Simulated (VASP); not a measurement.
# Os (Im-3m) in VASP: single point with PBEsol

Aim: the single point of Os with PBEsol.

Program: VASP 6.6.1. These are calculated values, not measurements. Logs are shortened: lines on timing, memory, paths and dates and some standing lists are left out, and cuts for length are marked.

## Step 1: The cell of the first run

It takes space group Im-3m (No. 229, cubic). Conventional cell: a = 3.062 Å, b = 3.062 Å, c = 3.062 Å, α = 90.00°, β = 90.00°, γ = 90.00°. Within 3.5 Å of Os (site symmetry m-3m) lie 14 Os at 2.65 to 3.06 Å.

This isn't the form of Os at room conditions, which is hcp.

## Step 2: Single point, PBEsol

INCAR

```
SYSTEM = Os
ALGO = Normal
EDIFF = 1E-6
ENCUT = 600
GGA = PS
GGA_COMPAT = .FALSE.
ISIF = 2
ISMEAR = 0
LASPH = .TRUE.
LCHARG = .FALSE.
LREAL = .FALSE.
LWAVE = .FALSE.
NBANDS = 10
NELM = 120
PREC = Accurate
SIGMA = 0.1
```

KPOINTS

```
k-points
0
G
  20 20 20
  0 0 0
```

POSCAR

```
Os
1.0
   -1.5308942554      1.5308942554      1.5308942554
    1.5308942554     -1.5308942554      1.5308942554
    1.5308942554      1.5308942554     -1.5308942554
Os
1
Direct
    0.0000000000      0.0000000000      0.0000000000
```

Potentials or basis: VASP PAW PBE potentials, release 64 (Os).

On the command line:

```sh
> cat potpaw_PBE.64/Os/POTCAR > POTCAR
> mpirun -np 1 vasp_std > vasp.out
```

OUTCAR:

```text
SYSTEM = Os
   EDIFF = 1E-6
   ENCUT = 600
   GGA = PS
   ISIF = 2
   ISMEAR = 0
   LASPH = .TRUE.
   LREAL = .FALSE.
   NELM = 120
   PREC = Accurate

 ion  position               nearest neighbor table
   1  0.000  0.000  0.000-

  LATTYP: Found a body centered cubic cell.
 ALAT       =     3.0617885108

  Lattice vectors:

 A1 = (  -1.5308942554,   1.5308942554,   1.5308942554)
 A2 = (   1.5308942554,  -1.5308942554,   1.5308942554)
 A3 = (   1.5308942554,   1.5308942554,  -1.5308942554)

Analysis of symmetry for initial positions (statically):
=====================================================================
 Subroutine PRICEL returns:
 Original cell was already a primitive cell.

 Routine SETGRP: Setting up the symmetry group for a
 body centered cubic supercell.

 Subroutine GETGRP returns: Found 48 space group operations
 (whereof 48 operations were pure point group operations)
 out of a pool of 48 trial point group operations.

The static configuration has the point symmetry O_h .

Analysis of symmetry for dynamics (positions and initial velocities):
=====================================================================
 Subroutine PRICEL returns:
 Original cell was already a primitive cell.

 Routine SETGRP: Setting up the symmetry group for a
 body centered cubic supercell.

 Subroutine GETGRP returns: Found 48 space group operations
 (whereof 48 operations were pure point group operations)
 out of a pool of 48 trial point group operations.

The dynamic configuration has the point symmetry O_h .

 Subroutine INISYM returns: Found 48 space group operations
 (whereof 48 operations are pure point group operations),
 and found     1 'primitive' translations

----------------------------------------------------------------------------------------

                                     Primitive cell

  volume of cell :      14.3514

  direct lattice vectors                    reciprocal lattice vectors
    -1.530894255  1.530894255  1.530894255     0.000000000  0.326606490  0.326606490
     1.530894255 -1.530894255  1.530894255     0.326606490  0.000000000  0.326606490
     1.530894255  1.530894255 -1.530894255     0.326606490  0.326606490  0.000000000

  length of vectors
     2.651586631  2.651586631  2.651586631     0.461891328  0.461891328  0.461891328

  position of ions in fractional coordinates (direct lattice)
     0.000000000  0.000000000  0.000000000

  ion indices of the primitive-cell ions
   primitive index   ion index
                 1           1

----------------------------------------------------------------------------------------

 KPOINTS: k-points

Automatic generation of k-mesh.
 Grid dimensions read from file:
 generate k-points for:   20   20   20

 Generating k-lattice:

  Cartesian coordinates                     Fractional coordinates (reciprocal lattice)
     0.000000000  0.016330325  0.016330325     0.050000000  0.000000000  0.000000000
     0.016330325  0.000000000  0.016330325     0.000000000  0.050000000  0.000000000
     0.016330325  0.016330325  0.000000000     0.000000000  0.000000000  0.050000000

  Length of vectors
     0.023094566  0.023094566  0.023094566

  Shift w.r.t. Gamma in fractional coordinates (k-lattice)
     0.000000000  0.000000000  0.000000000

 Subroutine IBZKPT returns following result:
 ===========================================

 Found    256 irreducible k-points:

 Following reciprocal coordinates:
            Coordinates               Weight
  0.000000  0.000000  0.000000      1.000000
  0.050000  0.000000  0.000000     12.000000
  0.100000  0.000000  0.000000     12.000000
  0.150000  0.000000  0.000000     12.000000
  0.200000  0.000000  0.000000     12.000000
  0.250000  0.000000  0.000000     12.000000
[... 16 lines left out ...]
  0.200000  0.100000  0.000000     48.000000
  0.250000  0.100000  0.000000     48.000000
 [... further k-points ...]
   k-points           NKPTS =    256   k-points in BZ     NKDIM =    256   number of bands    NBANDS=     10
   number of dos      NEDOS =    301   number of ions     NIONS =      1
   total plane-waves  NPLWV =  13824
   dimension x,y,z NGX =    24 NGY =   24 NGZ =   24
   dimension x,y,z NGXF=    48 NGYF=   48 NGZF=   48
   ions per type =               1
   NGX,Y,Z   is equivalent  to a cutoff of  15.05, 15.05, 15.05 a.u.
   NGXF,Y,Z  is equivalent  to a cutoff of  30.09, 30.09, 30.09 a.u.
 SYSTEM =  Os
   PREC   = accura    normal or accurate (medium, high low for compatibility)
   ISTART =      0    job   : 0-new  1-cont  2-samecut
   ICHARG =      2    charge: 1-file 2-atom 10-const
   ISPIN  =      1    spin polarized calculation?
   LNONCOLLINEAR =      F non collinear calculations
   LSORBIT =      F    spin-orbit coupling
   LASPH  =      T    aspherical Exc in radial PAW
   ENCUT  =  600.0 eV  44.10 Ry    6.64 a.u.   5.30  5.30  5.30*2*pi/ulx,y,z
   NELM   =    120;   NELMIN=  2; NELMDL= -5     # of ELM steps
   EDIFF  = 0.1E-05   stopping-criterion for ELM
   LREAL  =      F    real-space projection
   EDIFFG = 0.1E-04   stopping-criterion for IOM
   NSW    =      0    number of steps for IOM
   IBRION =     -1    ionic relax: 0-MD 1-quasi-New 2-CG
   NFREE  =      0    steps in history (QN), initial steepest desc. (CG)
   ISIF   =      2    stress and relaxation
   ISYM   =      2    0-nonsym 1-usesym 2-fastsym
   POTIM  = 0.5000    time-step for ionic-motion
   TEBEG  =    0.0;   TEEND  =   0.0 temperature during run
   PSTRESS=    0.0 pullay stress
   NELECT =       8.0000    total number of electrons
   NUPDOWN=      -1.0000    fix difference up-down
   EMIN   =  10.00;   EMAX   =-10.00  energy-range for DOS
   EFERMI =   0.00;   METHOD = LEGACY
   ISMEAR =     0;   SIGMA  =   0.10  broadening in eV -4-tet -1-fermi 0-gaus
   EFERMI_NEDOS =   21; number of points for ismear=-14 and -15
   IALGO  =     38    algorithm
   IMIX   =      4    mixing-type and parameters
     AMIX     =   0.40;   BMIX     =  1.00
     AMIX_MAG =   1.60;   BMIX_MAG =  1.00
  volume/ion in A,a.u.               =      14.35        96.85
  Fermi-wavevector in a.u.,A,eV,Ry     =   1.347327  2.546079 24.698516  1.815290
  Thomas-Fermi vector in A             =   2.475086
   LORBIT       =      0    0 simple, 1 ext, 2 COOP (PROOUT), +10 PAW based schemes
   GGA     = PS    functional components
   LHFCALC =     F    Hartree Fock is set to
   AEXX    =    0.0000 exact exchange contribution
   IVDW    =     0    specifies the selected vdW correction
   LEPSILON=     F    determine dielectric tensor
   LRPA    =     F    only Hartree local field effects (RPA)
 non-spin polarized calculation
 Gauss-broadening in eV      SIGMA  =   0.10
  energy-cutoff  :      600.00
  volume of cell :       14.35
 maximum number of plane-waves:       490
 NGX is ok and might be reduce to    24

 number of electron       8.0000000 magnetization

 Free energy of the ion-electron system (eV)
  ---------------------------------------------------
  ext. energy  EPLUGINS =         0.00000000
  ---------------------------------------------------
  free energy    TOTEN  =       -11.31961655 eV

  energy without entropy =      -11.31225336  energy(sigma->0) =      -11.31593495

 E-fermi :   9.1806     XC(G=0): -13.9959

 val. band max:        9.1788496592   @ k =   0.3000   0.2000   0.0500
 cond. band min:       9.1868301768   @ k =   0.1000   0.0500   0.0000
 fundamental gap:      0.0079805176
 Fermi energy:         9.1805618412

 k-point     1 :       0.0000    0.0000    0.0000
  band No.  band energies     occupation
      1      -1.8368      2.00000
      2       5.8146      2.00000
      3       5.8146      2.00000
      4       5.8146      2.00000
      5       9.1232      1.58281
      6       9.1232      1.58280
      7      25.4445      0.00000
      8      25.4445      0.00000
      9      25.4445      0.00000
     10      37.4482      0.00000

 k-point     2 :       0.0500    0.0000    0.0000
  band No.  band energies     occupation
      1      -1.7155      2.00000
      2       5.7516      2.00000
      3       5.8081      2.00000
      4       5.9276      2.00000
      5       9.0303      1.96642
      6       9.1268      1.55260
      7      25.5320      0.00000
      8      25.6438      0.00000
      9      25.6720      0.00000
     10      36.0551      0.00000

 k-point     3 :       0.1000    0.0000    0.0000
  band No.  band energies     occupation
      1      -1.3615      2.00000
      2       5.5732      2.00000
      3       5.7762      2.00000
      4       6.2631      2.00000
      5       8.8075      2.00000
      6       9.1405      1.42908
      7      25.7442      0.00000
      8      26.2293      0.00000
      9      26.2490      0.00000
     10      34.2081      0.00000

 k-point     4 :       0.1500    0.0000    0.0000
  band No.  band energies     occupation
      1      -0.8077      2.00000
      2       5.3077      2.00000
      3       5.6947      2.00000
      4       6.8106      2.00000
      5       8.5870      2.00000
      6       9.1709      1.10814
      7      25.9026      0.00000
      8      26.8151      0.00000
      9      27.1671      0.00000
     10      32.8141      0.00000

 k-point     5 :       0.2000    0.0000    0.0000
  band No.  band energies     occupation
      1      -0.1211      2.00000
      2       4.9918      2.00000
      3       5.5792      2.00000
      4       7.5509      2.00000
      5       8.4890      2.00000
      6       9.2257      0.52350
      7      25.6991      0.00000
      8      26.6854      0.00000
      9      28.4096      0.00000
     10      32.2550      0.00000

 k-point     6 :       0.2500    0.0000    0.0000
  band No.  band energies     occupation
      1       0.5771      2.00000
      2       4.6627      2.00000
      3       5.5515      2.00000
      4       8.4538      2.00000
      5       8.5467      2.00000
      6       9.3090      0.06934
      7      24.9964      0.00000
      8      25.4860      0.00000
      9      29.9006      0.00000
     10      32.6876      0.00000
[... 183 lines left out ...]
 k-point    21 :       0.1000    0.1000    0.0000
  band No.  band energies     occupation
      1      -0.4857      2.00000
      2       5.2914      2.00000
      3       5.4379      2.00000
      4       7.2248      2.00000
      5       8.3982      2.00000
      6       9.2849      0.13988
      7      26.2971      0.00000
      8      26.8186      0.00000
      9      27.3209      0.00000
     10      31.8734      0.00000

 k-point    22 :       0.1500    0.1000    0.0000
  band No.  band energies     occupation
      1       0.1886      2.00000
      2       5.0194      2.00000
      3       5.2566      2.00000
      4       8.0141      2.00000
      5       8.2775      2.00000
      6       9.4022      0.00172
      7      26.0812      0.00000
      8      26.5382      0.00000
      9      28.0308      0.00000
     10      31.6143      0.00000

 k-point    23 :       0.2000    0.1000    0.0000
  band No.  band energies     occupation
      1       0.8913      2.00000
      2       4.7019      2.00000
      3       5.1821      2.00000
      4       8.2960      2.00000
      5       8.9805      1.99533
      6       9.5235      0.00000
      7      24.8777      0.00000
      8      25.8403      0.00000
      9      29.0615      0.00000
     10      30.6952      0.00000

 k-point    24 :       0.2500    0.1000    0.0000
  band No.  band energies     occupation
      1       1.4456      2.00000
      2       4.4031      2.00000
      3       5.3655      2.00000
      4       8.4647      2.00000
      5       9.6113      0.00000
      6      10.0785      0.00000
      7      23.3008      0.00000
      8      24.7020      0.00000
      9      29.3136      0.00000
     10      30.5268      0.00000

 [... further k-points ...]

------------------------ aborting loop because EDIFF is reached ----------------------------------------

  FORCE on cell =-STRESS in cart. coord.  units (eV):
  Direction    XX          YY          ZZ          XY          YZ          ZX
  --------------------------------------------------------------------------------------
  -------------------------------------------------------------------------------------
  Total        0.0707319      0.0707319      0.0707319      0.0000000      0.0000000      0.0000000
  in kB        7.8964225      7.8964225      7.8964225      0.0000000      0.0000000      0.0000000
  external PRESSURE =       7.8964225 kB  Pullay stress =       0.0000000 kB

 VOLUME and BASIS-vectors are now :
 -----------------------------------------------------------------------------
  energy-cutoff  :      600.00
  volume of cell :       14.35
      direct lattice vectors                 reciprocal lattice vectors
    -1.530894255  1.530894255  1.530894255     0.000000000  0.326606490  0.326606490
     1.530894255 -1.530894255  1.530894255     0.326606490  0.000000000  0.326606490
     1.530894255  1.530894255 -1.530894255     0.326606490  0.326606490  0.000000000

 POSITION                                       TOTAL-FORCE (eV/Angst)
 -----------------------------------------------------------------------------------
      0.00000      0.00000      0.00000        -0.000000      0.000000     -0.000000
 -----------------------------------------------------------------------------------
    total drift:                                0.000000      0.000000      0.000000

  FREE ENERGIE OF THE ION-ELECTRON SYSTEM (eV)
  ---------------------------------------------------
  free  energy   TOTEN  =       -11.3196165480 eV

  energy  without entropy=      -11.3122533587  energy(sigma->0) =      -11.31593495
```

Run time: 32 s. Hardware: 1 thread of Intel Xeon 8481C, shared host; peak memory 0.17 GiB.

Results:

| Property | Result |
| --- | --- |
| Free energy | -11.3196 eV |
| Pressure | 0.8 GPa |
| Band gap on the k mesh | zero (bands 4 and 5 overlap by 4.68 eV) |

Levels at points of the mesh, in eV from the Fermi level:
| k point | band 2 | band 3 | band 4 | band 5 | band 6 | band 7 |
| --- | --- | --- | --- | --- | --- | --- |
| (0.00, 0.00, 0.00) | -3.37 | -3.37 | -3.37 | -0.06 | -0.06 | 16.26 |
| (0.50, 0.00, 0.00) | -5.46 | -0.22 | -0.19 | 0.60 | 3.34 | 9.11 |
| (0.50, 0.50, 0.50) | -7.42 | 2.49 | 2.49 | 2.49 | 7.93 | 7.93 |

Caveat: the PAW data sets were made with another functional, which shifts forces and pressure a little; spin-orbit coupling is left out, which moves the levels of the heavy elements.
